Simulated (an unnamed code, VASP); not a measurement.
**CaTa3AlSi3O16: VASP beside the unnamed code**

```
O Al Si Ca Ta
1.0
    -5.93231    5.57055   -0.07380
    -5.51957    0.33894    4.92836
    -0.66462    4.83213    4.60267
O Al Si Ca Ta
16 1 3 1 3
Direct
  0.78183 0.96311 0.32236
  0.47120 0.89219 0.39318
  0.87544 0.52460 0.24781
  0.86973 0.69349 0.75562
  0.38933 0.33603 0.31475
  0.44009 0.98712 0.76582
  0.94433 0.26142 0.94407
  0.36329 0.30525 0.92194
  0.49050 0.66997 0.19030
  0.15410 0.74982 0.09159
  0.76160 0.98243 0.95012
  0.57217 0.54111 0.80265
  0.14206 0.06976 0.23752
  0.20086 0.65596 0.65574
  0.68553 0.24799 0.51542
  0.06100 0.07717 0.66789
  0.45558 0.98443 0.06035
  0.94177 0.00778 0.99827
  0.40791 0.59837 0.07435
  0.51562 0.04623 0.46122
  0.97930 0.49485 0.50998
  0.05047 0.41522 0.98251
  0.93351 0.97519 0.58825
  0.50234 0.53771 0.56929
```

Alike in both runs: functional PBE; k mesh 3 × 3 × 3; occupations gaussian, width 0.1 eV; no spin polarisation.

The unnamed code relaxed the structure, and its values are those at the end. VASP's run is a single point on that final structure, the one shown.

|  | VASP | unnamed code |
| --- | --- | --- |
| version | VASP 6.6.1 | unnamed code |
| potentials or method | VASP PAW PBE potentials, release 64 (O, Al, Si, Ca_sv, Ta_sv_GW) | scalar-relativistic, plane waves, PAW |
| plane-wave cutoff (eV) | 700 | 420 |
| valence electrons in the cell | 160 | 160 |

VASP gave:

| Property | Result |
| --- | --- |
| gap on the k mesh at the Fermi level (eV) | 3.13 |
| least direct gap on the mesh (eV) | 3.22 |
| pressure (GPa) | 0.1 |
| rms of the force components (eV/Å) | 0.032 |

Task: Which values does the unnamed code return?

Result: gap on the k mesh at the Fermi level (eV): 3.14; least direct gap on the mesh (eV): 3.23; pressure (GPa): 0.1; rms of the force components (eV/Å): 0.012.

With one functional, cell and mesh, what is left measures potentials, basis and numerics.

Neither program's run includes spin-orbit coupling.

Cost of the runs:

- unnamed code: 30 s of wall time on 4 threads of an Arm Neoverse V2, started by `dft run input.yaml --threads 4 --pin off --max-ram 9216MiB --backend cpu --events-out ev --progress --plain --runs-dir out`.

Each run was timed once on a host shared with other jobs, which can slow it. The unnamed code's time covers its whole relaxation, of 2 steps. The unnamed code was a development build. These times show the scale of the cost.
